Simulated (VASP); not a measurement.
# TaF3 in VASP: single point with PBE

Aim: the single point of TaF3 with PBE.

Program: VASP 6.6.1. These are calculated values, not measurements. Logs are shortened: lines on timing, memory, paths and dates and some standing lists are left out, and cuts for length are marked.

## (1) The cell of the first run

The cell holds a sheet with vacuum, 4 atoms: a = 2.664 Å, b = 4.139 Å, c = 30.331 Å, α = 90.00°, β = 90.00°, γ = 90.00°.

## (2) Single point, PBE

Input file INCAR:

```
SYSTEM = TaF3
PREC = Accurate
ENCUT = 520
EDIFF = 1E-6
ISMEAR = 0
SIGMA = 0.1
LREAL = .False.
LASPH = .True.
NELM = 80
ALGO = Normal
ISIF = 2
LWAVE = .False.
LCHARG = .False.
LDIPOL = .True.
IDIPOL = 3
DIPOL = 0.5 0.5 0.280
GGA = PE
NBANDS = 24
```

Input file KPOINTS:

```
Automatic mesh
0
Gamma
  18 12 1
  0 0 0
```

Input file POSCAR:

```
TaF3
1.0
    2.6642109422      0.0000000000      0.0000000000
    0.0000000000      4.1389921740      0.0000000000
    0.0000000000      0.0000000000     30.3313851768
Ta F
1 3
Direct
    0.0000000000      0.0000000000      0.2802377785
    0.0000000000      0.5000000000      0.2802377785
    0.5000000000      0.0000000000      0.3339996455
    0.5000000000      0.0000000000      0.2264759114
```

Potentials or basis: VASP PAW PBE potentials, release 64 (Ta_pv, F).

Started as:

```sh
$ cat potpaw_PBE.64/Ta_pv/POTCAR potpaw_PBE.64/F/POTCAR > POTCAR
$ mpirun -np 1 vasp_std > vasp.out
```

OUTCAR:

```text
SYSTEM = TaF3
   PREC = Accurate
   ENCUT = 520
   EDIFF = 1E-6
   ISMEAR = 0
   LREAL = .False.
   LASPH = .True.
   NELM = 80
   ISIF = 2
   GGA = PE

 ion  position               nearest neighbor table
   1  0.000  0.000  0.280-   2 2.07   2 2.07   3 2.11   3 2.11   4 2.11   4 2.11
   2  0.000  0.500  0.280-   1 2.07   1 2.07
   3  0.500  0.000  0.334-   1 2.11   1 2.11
   4  0.500  0.000  0.226-   1 2.11   1 2.11

  LATTYP: Found a simple orthorhombic cell.
 ALAT       =     2.6642109422
 B/A-ratio  =     1.5535527268
 C/A-ratio  =    11.3847536231

  Lattice vectors:

 A1 = (   2.6642109422,   0.0000000000,   0.0000000000)
 A2 = (   0.0000000000,   4.1389921740,   0.0000000000)
 A3 = (   0.0000000000,   0.0000000000,  30.3313851768)

Analysis of symmetry for initial positions (statically):
=====================================================================
 Subroutine PRICEL returns:
 Original cell was already a primitive cell.

 Routine SETGRP: Setting up the symmetry group for a
 simple orthorhombic supercell.

 Subroutine GETGRP returns: Found  8 space group operations
 (whereof  4 operations were pure point group operations)
 out of a pool of  8 trial point group operations.

The static configuration has the point symmetry C_2v.
 The point group associated with its full space group is D_2h.

Analysis of symmetry for dynamics (positions and initial velocities):
=====================================================================
 Subroutine PRICEL returns:
 Original cell was already a primitive cell.

 Routine SETGRP: Setting up the symmetry group for a
 simple orthorhombic supercell.

 Subroutine GETGRP returns: Found  8 space group operations
 (whereof  4 operations were pure point group operations)
 out of a pool of  8 trial point group operations.

The dynamic configuration has the point symmetry C_2v.
 The point group associated with its full space group is D_2h.

 Subroutine INISYM returns: Found  8 space group operations
 (whereof  4 operations are pure point group operations),
 and found     1 'primitive' translations

----------------------------------------------------------------------------------------

                                     Primitive cell

  volume of cell :     334.4687

  direct lattice vectors                    reciprocal lattice vectors
     2.664210942  0.000000000  0.000000000     0.375345655  0.000000000  0.000000000
     0.000000000  4.138992174  0.000000000     0.000000000  0.241604709  0.000000000
     0.000000000  0.000000000 30.331385177     0.000000000  0.000000000  0.032969150

  length of vectors
     2.664210942  4.138992174 30.331385177     0.375345655  0.241604709  0.032969150

  position of ions in fractional coordinates (direct lattice)
     0.000000000  0.000000000  0.280237779
     0.000000000  0.500000000  0.280237779
     0.500000000  0.000000000  0.333999646
     0.500000000  0.000000000  0.226475911

  ion indices of the primitive-cell ions
   primitive index   ion index
                 1           1
                 2           2
                 3           3
                 4           4

----------------------------------------------------------------------------------------

 KPOINTS: Automatic mesh

Automatic generation of k-mesh.
 Grid dimensions read from file:
 generate k-points for:   18   12    1

 Generating k-lattice:

  Cartesian coordinates                     Fractional coordinates (reciprocal lattice)
     0.020852536  0.000000000  0.000000000     0.055555556  0.000000000  0.000000000
     0.000000000  0.020133726  0.000000000     0.000000000  0.083333333  0.000000000
     0.000000000  0.000000000  0.032969150     0.000000000  0.000000000  1.000000000

  Length of vectors
     0.020852536  0.020133726  0.032969150

  Shift w.r.t. Gamma in fractional coordinates (k-lattice)
     0.000000000  0.000000000  0.000000000

 Subroutine IBZKPT returns following result:
 ===========================================

 Found     70 irreducible k-points:

 Following reciprocal coordinates:
            Coordinates               Weight
  0.000000  0.000000  0.000000      1.000000
  0.055556  0.000000  0.000000      2.000000
  0.111111  0.000000  0.000000      2.000000
  0.166667  0.000000  0.000000      2.000000
  0.222222  0.000000  0.000000      2.000000
  0.277778  0.000000  0.000000      2.000000
[... 16 lines left out ...]
  0.111111  0.166667  0.000000      4.000000
  0.166667  0.166667  0.000000      4.000000
 [... further k-points ...]
   k-points           NKPTS =     70   k-points in BZ     NKDIM =     70   number of bands    NBANDS=     24
   number of dos      NEDOS =    301   number of ions     NIONS =      4
   total plane-waves  NPLWV = 153600
   dimension x,y,z NGX =    20 NGY =   32 NGZ =  240
   dimension x,y,z NGXF=    40 NGYF=   64 NGZF=  480
   ions per type =               1   3
   NGX,Y,Z   is equivalent  to a cutoff of  12.48, 12.85, 13.15 a.u.
   NGXF,Y,Z  is equivalent  to a cutoff of  24.96, 25.71, 26.31 a.u.
 SYSTEM =  TaF3
   PREC   = accura    normal or accurate (medium, high low for compatibility)
   ISTART =      0    job   : 0-new  1-cont  2-samecut
   ICHARG =      2    charge: 1-file 2-atom 10-const
   ISPIN  =      1    spin polarized calculation?
   LNONCOLLINEAR =      F non collinear calculations
   LSORBIT =      F    spin-orbit coupling
   LASPH  =      T    aspherical Exc in radial PAW
   ENCUT  =  520.0 eV  38.22 Ry    6.18 a.u.   4.95  7.70 56.40*2*pi/ulx,y,z
   NELM   =     80;   NELMIN=  2; NELMDL= -5     # of ELM steps
   EDIFF  = 0.1E-05   stopping-criterion for ELM
   LREAL  =      F    real-space projection
   EDIFFG = 0.1E-04   stopping-criterion for IOM
   NSW    =      0    number of steps for IOM
   IBRION =     -1    ionic relax: 0-MD 1-quasi-New 2-CG
   NFREE  =      0    steps in history (QN), initial steepest desc. (CG)
   ISIF   =      2    stress and relaxation
   ISYM   =      2    0-nonsym 1-usesym 2-fastsym
   POTIM  = 0.5000    time-step for ionic-motion
   TEBEG  =    0.0;   TEEND  =   0.0 temperature during run
   PSTRESS=    0.0 pullay stress
   NELECT =      32.0000    total number of electrons
   NUPDOWN=      -1.0000    fix difference up-down
   EMIN   =  10.00;   EMAX   =-10.00  energy-range for DOS
   EFERMI =   0.00;   METHOD = LEGACY
   ISMEAR =     0;   SIGMA  =   0.10  broadening in eV -4-tet -1-fermi 0-gaus
   EFERMI_NEDOS =   21; number of points for ismear=-14 and -15
   IALGO  =     38    algorithm
   IMIX   =      4    mixing-type and parameters
     AMIX     =   0.40;   BMIX     =  1.00
     AMIX_MAG =   1.60;   BMIX_MAG =  1.00
  volume/ion in A,a.u.               =      83.62       564.28
  Fermi-wavevector in a.u.,A,eV,Ry     =   0.748755  1.414942  7.627887  0.560634
  Thomas-Fermi vector in A             =   1.845116
   LORBIT       =      0    0 simple, 1 ext, 2 COOP (PROOUT), +10 PAW based schemes
   GGA     = PE    functional components
   LHFCALC =     F    Hartree Fock is set to
   AEXX    =    0.0000 exact exchange contribution
   IVDW    =     0    specifies the selected vdW correction
   LEPSILON=     F    determine dielectric tensor
   LRPA    =     F    only Hartree local field effects (RPA)
 non-spin polarized calculation
 Gauss-broadening in eV      SIGMA  =   0.10
  energy-cutoff  :      520.00
  volume of cell :      334.47
 maximum number of plane-waves:      9110
 NGX is ok and might be reduce to    20
   NGX =  9   NGY = 15   NGZ =113

 dipolmoment           0.000000      0.000000      0.000000 electrons x Angstroem

 number of electron      31.9999988 magnetization

 dipolmoment           0.000000      0.000000     -0.000000 electrons x Angstroem

 Free energy of the ion-electron system (eV)
  ---------------------------------------------------
  ext. energy  EPLUGINS =         0.00000000
  ---------------------------------------------------
  free energy    TOTEN  =       -27.44317354 eV

  energy without entropy =      -27.43652898  energy(sigma->0) =      -27.43985126

 E-fermi :  -3.3315     XC(G=0):  -1.9141

 val. band max:       -3.3377415763   @ k =   0.3333   0.4167   0.0000
 cond. band min:      -3.3252748338   @ k =   0.2222   0.0000   0.0000
 fundamental gap:      0.0124667425
 Fermi energy:        -3.3314874871

 k-point     1 :       0.0000    0.0000    0.0000
  band No.  band energies     occupation
      1     -40.3776      2.00000
      2     -40.2756      2.00000
      3     -38.9155      2.00000
      4     -30.2818      2.00000
      5     -29.2588      2.00000
      6     -28.6456      2.00000
[... 16 lines left out ...]
     23       1.2767      0.00000
     24       1.5048      0.00000

 k-point     2 :       0.0556    0.0000    0.0000
  band No.  band energies     occupation
      1     -40.3677      2.00000
      2     -40.2708      2.00000
      3     -38.9692      2.00000
      4     -30.2716      2.00000
      5     -29.2340      2.00000
      6     -28.6556      2.00000
[... 16 lines left out ...]
     23       1.3409      0.00000
     24       1.5676      0.00000

 k-point     3 :       0.1111    0.0000    0.0000
  band No.  band energies     occupation
      1     -40.3388      2.00000
      2     -40.2567      2.00000
      3     -39.1213      2.00000
      4     -30.2426      2.00000
      5     -29.1634      2.00000
      6     -28.6852      2.00000
[... 16 lines left out ...]
     23       1.5327      0.00000
     24       1.7551      0.00000
[... 514 lines left out ...]
 k-point    23 :       0.1111    0.1667    0.0000
  band No.  band energies     occupation
      1     -40.3382      2.00000
      2     -40.2927      2.00000
      3     -39.1208      2.00000
      4     -30.0901      2.00000
      5     -29.1642      2.00000
      6     -28.6841      2.00000
[... 16 lines left out ...]
     23       1.7640      0.00000
     24       1.9802      0.00000

 k-point    24 :       0.1667    0.1667    0.0000
  band No.  band energies     occupation
      1     -40.2936      2.00000
      2     -40.2707      2.00000
      3     -39.3469      2.00000
      4     -30.0474      2.00000
      5     -29.0580      2.00000
      6     -28.7306      2.00000
[... 16 lines left out ...]
     23       2.0791      0.00000
     24       2.2924      0.00000

 [... further k-points ...]

------------------------ aborting loop because EDIFF is reached ----------------------------------------

 vacuum level on the upper side and lower side of the slab       (xc-potential included)        -0.075        -0.074

  FORCE on cell =-STRESS in cart. coord.  units (eV):
  Direction    XX          YY          ZZ          XY          YZ          ZX
  --------------------------------------------------------------------------------------
  -------------------------------------------------------------------------------------
  Total        0.1675358     -0.0076821      0.1185800      0.0000000      0.0000000      0.0000000
  in kB        0.8025328     -0.0367989      0.5680241      0.0000000      0.0000000      0.0000000
  external PRESSURE =       0.4445860 kB  Pullay stress =       0.0000000 kB

 VOLUME and BASIS-vectors are now :
 -----------------------------------------------------------------------------
  energy-cutoff  :      520.00
  volume of cell :      334.47
      direct lattice vectors                 reciprocal lattice vectors
     2.664210942  0.000000000  0.000000000     0.375345655  0.000000000  0.000000000
     0.000000000  4.138992174  0.000000000     0.000000000  0.241604709  0.000000000
     0.000000000  0.000000000 30.331385177     0.000000000  0.000000000  0.032969150

 POSITION                                       TOTAL-FORCE (eV/Angst)
 -----------------------------------------------------------------------------------
      0.00000      0.00000      8.50000         0.000000      0.000000     -0.000000
      0.00000      2.06950      8.50000         0.000000      0.000000     -0.000000
      1.33211      0.00000     10.13067         0.000000      0.000000      0.077713
      1.33211      0.00000      6.86933         0.000000      0.000000     -0.077713
 -----------------------------------------------------------------------------------
    total drift:                                0.000000      0.000000     -0.000002

  FREE ENERGIE OF THE ION-ELECTRON SYSTEM (eV)
  ---------------------------------------------------
  free  energy   TOTEN  =       -27.4431735380 eV

  energy  without entropy=      -27.4365289842  energy(sigma->0) =      -27.43985126

 vacuum level on the upper side and lower side of the slab         1.256         1.257
```

Wall time 12 min (1 thread of Intel Xeon Platinum 8259CL at 2.50GHz (Skylake/Cascade Lake), shared host); peak memory 0.72 GiB.

Results:

```yaml
Free_energy: -27.4432 eV
Largest_force: 0.078 eV/Å
Band_gap_on_the_k_mesh: zero (band 16 reaches -2.84 eV, above the bottom of band 17 at -3.48 eV)
```

Forces in eV/Å, atoms in the order of the input:
```
Ta   0.000  0.000  0.000
F    0.000  0.000  0.000
F    0.000  0.000  0.078
F    0.000  0.000 -0.078
```

Caveat: spin-orbit coupling is left out, which moves the levels of the heavy elements.
